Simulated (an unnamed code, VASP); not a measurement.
P: VASP beside the unnamed code

INCAR

```
SYSTEM = P
PREC = Accurate ; ENCUT = 520
EDIFF = 1E-7 ; ISMEAR = 0
SIGMA = 0.03 ; LREAL = .FALSE.
LASPH = .TRUE. ; NELM = 60
ALGO = Normal ; ISIF = 2
LWAVE = .FALSE. ; LCHARG = .FALSE.
GGA = PE ; NBANDS = 30
```

File KPOINTS:

```
Automatic mesh
0
G
  10 7 3
  0 0 0
```

The input POSCAR:

```
P
1.0
   -3.3104324909      0.0000000000      0.0000000000
    0.0000000000      0.0000000000     -4.5577726732
    0.0000000000    -10.9854350009      0.0000000000
P
8
Direct
    0.0000000000      0.0862797555      0.8671214194
    0.5000000000      0.0862797555      0.3534669760
    0.0000000000      0.4137202445      0.3534669760
    0.5000000000      0.4137202445      0.8671214194
    0.0000000000      0.9137202445      0.6738419107
    0.5000000000      0.9137202445      0.1601874673
    0.0000000000      0.5862797555      0.1601874673
    0.5000000000      0.5862797555      0.6738419107
```

Input for the unnamed code:

```yaml
crystal:
  lattice:
    - [-3.3104324909, 0.0, 0.0]
    - [0.0, 0.0, -4.5577726732]
    - [0.0, -10.9854350009, 0.0]
  atoms:
    - { symbol: P, position: [0.0, 0.0862797555, 0.8671214194] }
    - { symbol: P, position: [0.5, 0.0862797555, 0.353466976] }
    - { symbol: P, position: [0.0, 0.4137202445, 0.353466976] }
    - { symbol: P, position: [0.5, 0.4137202445, 0.8671214194] }
    - { symbol: P, position: [0.0, 0.9137202445, 0.6738419107] }
    - { symbol: P, position: [0.5, 0.9137202445, 0.1601874673] }
    - { symbol: P, position: [0.0, 0.5862797555, 0.1601874673] }
    - { symbol: P, position: [0.5, 0.5862797555, 0.6738419107] }
basis:
  ecutwfc: 420
kpoints:
  mp_grid: { grid: [10, 7, 3] }
hamiltonian:
  xc: pbe
scf:
  occupations: { method: gaussian, width: 0.03 }
output:
  forces: true
  stress: true
  eigenvalues: true
```

Alike in both runs: task single point; functional PBE; k mesh 10 × 7 × 3; occupations gaussian, width 0.03 eV; no spin polarisation.

|  | VASP | unnamed code |
| --- | --- | --- |
| version | VASP 6.6.1 | unnamed code |
| potentials or method | VASP PAW PBE potentials, release 64 (P) | scalar-relativistic, plane waves, PAW |
| plane-wave cutoff (eV) | 520 | 420 |
| valence electrons in the cell | 40 | 40 |

|  | VASP | unnamed code | unnamed code less VASP |
| --- | --- | --- | --- |
| gap on the k mesh at the Fermi level (eV) | 0.08 | 0.06 | -0.018 |
| least direct gap on the mesh (eV) | 0.08 | 0.06 | -0.018 |
| pressure (GPa) | -0.1 | 0.2 | +0.31 |
| traceless stress, the component that is largest in VASP (GPa) | 0.34 | 0.33 | -0.006 |
| rms of the force components (eV/Å) | 0.035 | 0.018 | -0.0164 |

Atom by atom the forces differ by 0.030 eV/Å (rms over components). The functional is the same, so the differences come from potentials, cutoffs and numerics.

Time and hardware:

- unnamed code: 11 s of wall time on 2 threads of an Intel Xeon Platinum 8259CL (Skylake/Cascade Lake), started by `dft run input.yaml --threads 2 --pin off --max-ram 5120MiB --backend cpu --events-out ev --progress --plain --runs-dir out`.

Each run was timed once on a host shared with other jobs, which can slow it. A run may also have computed things that aren't shown. The unnamed code was a development build. These times show the scale of the cost.
